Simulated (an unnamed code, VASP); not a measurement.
**One calculation of BP, two programs**

```
CELL_PARAMETERS angstrom
0.01985 2.26900 2.26900
2.28885 0.00000 2.28885
2.26900 2.26900 0.01985
ATOMIC_POSITIONS crystal
B 0.00000 0.00000 0.00000
P 0.75000 0.75000 0.75000
```

Change from the starting cell: strain +0.0175 x Voigt [0, 0, 0, 0, 1, 0], atoms carried along.

Alike in both runs: task single point; functional r2SCAN; k mesh 10 × 10 × 10; occupations gaussian, width 0.05 eV; no spin polarisation.

|  | VASP | unnamed code |
| --- | --- | --- |
| version | VASP 6.6.1 | unnamed code |
| potentials or method | VASP PAW PBE potentials, release 64 (B, P), cutoff 520 eV | scalar-relativistic, plane waves, PAW |
| valence electrons in the cell | 8 | 8 |

```tsv
	VASP	unnamed code	unnamed code less VASP
gap on the k mesh at the Fermi level (eV)	1.40	1.37	-0.029
least direct gap on the mesh (eV)	3.43	3.39	-0.039
pressure (GPa)	-0.6	-0.1	+0.51
traceless stress, the component that is largest in VASP (GPa)	-3.74	-3.74	+0.002
rms of the force components (eV/Å)	0.068	0.070	+0.0014
```

VASP's potentials were made for PBE, not for r2SCAN. Atom by atom the forces differ by 0.001 eV/Å (rms over components).

Run times:

- unnamed code: 14 s of wall time on 1 thread of an Intel Xeon at 2.5 GHz (Skylake/Cascade Lake), started by `dft run input.yaml --threads 1 --pin off --max-ram 2560MiB --backend cpu --events-out ev --progress --plain --runs-dir out`.

Each time is that of a single run on a shared host, so it is rough. A time includes anything else that the run computed. The unnamed code was a development build.
